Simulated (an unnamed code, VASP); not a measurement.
**HfBiBr3 in VASP and in the unnamed code**

File INCAR:

```
SYSTEM = HfBiBr3
PREC     = Accurate       ! precision mode
ENCUT    = 520            ! plane-wave cutoff, eV
EDIFF    = 1E-6           ! SCF threshold, eV
ISMEAR   = 0              ! smearing method
SIGMA    = 0.1            ! smearing width, eV
LREAL    = .False.        ! projectors in reciprocal space
LASPH    = .True.         ! aspherical terms in the spheres
NELM     = 80             ! most SCF steps
ALGO     = Normal         ! electronic algorithm
ISIF     = 2              ! what is computed and relaxed
LWAVE    = .False.        ! write WAVECAR
LCHARG   = .False.        ! write CHGCAR
GGA      = PE             ! functional
NBANDS   = 31             ! bands
```

Contents of KPOINTS:

```
Automatic mesh
0
Gamma
  4 4 4
  0 0 0
```

POSCAR

```
HfBiBr3
1.0
    5.1647132400      0.0000000000      0.0000000000
    0.0000000000      5.1647132400      0.0000000000
    0.0000000000      0.0000000000      5.1647132400
Hf Bi Br
1 1 3
Direct
    0.0000000000      0.0000000000      0.0000000000
    0.5000000000      0.5000000000      0.5000000000
    0.5000000000      0.0000000000      0.0000000000
    0.0000000000      0.5000000000      0.0000000000
    0.0000000000      0.0000000000      0.5000000000
```

Input for the unnamed code:

```yaml
crystal:
  lattice:
    - [5.16471324, 0.0, 0.0]
    - [0.0, 5.16471324, 0.0]
    - [0.0, 0.0, 5.16471324]
  atoms:
    - { symbol: Hf, position: [0.0, 0.0, 0.0] }
    - { symbol: Bi, position: [0.5, 0.5, 0.5] }
    - { symbol: Br, position: [0.5, 0.0, 0.0] }
    - { symbol: Br, position: [0.0, 0.5, 0.0] }
    - { symbol: Br, position: [0.0, 0.0, 0.5] }
basis:
  ecutwfc: 420
kpoints:
  mp_grid: { grid: [4, 4, 4] }
hamiltonian:
  xc: pbe
scf:
  occupations: { method: gaussian, width: 0.1 }
  lower_state_search: "off"
output:
  forces: true
  stress: true
  eigenvalues: true
```

Alike in both runs: task single point; functional PBE; k mesh 4 × 4 × 4; occupations gaussian, width 0.1 eV; no spin polarisation.

```csv
,VASP,unnamed code
version,VASP 6.6.1,unnamed code
potentials or method,"VASP PAW PBE potentials, release 64 (Hf_pv, Bi_d, Br)","scalar-relativistic, plane waves, PAW"
plane-wave cutoff (eV),520,420
valence electrons in the cell,46,62
```

The unnamed code gave:

| Property | Result |
| --- | --- |
| gap on the k mesh at the Fermi level (eV) | none |
| pressure (GPa) | 4.6 |

Problem. Which values does VASP return?

Solution. gap on the k mesh at the Fermi level (eV): none; pressure (GPa): 4.4.

A gap of «none» marks a metal or a gap that the smearing closes. VASP's potentials hold 46 valence electrons a cell and the unnamed code's 62, so a difference there can come from the potentials and not from the codes.

Spin-orbit coupling is off throughout.

Time and hardware:

- unnamed code: 2.9 s of wall time on 1 thread of an Arm Neoverse V2, started by `dft run input.yaml --threads 1 --pin off --max-ram 2048MiB --backend cpu --events-out ev --progress --plain --runs-dir out`.

Each time is that of a single run on a host shared with other jobs, which can slow it. A run may also have computed things that aren't shown. The unnamed code was a development build. These times show the scale of the cost.
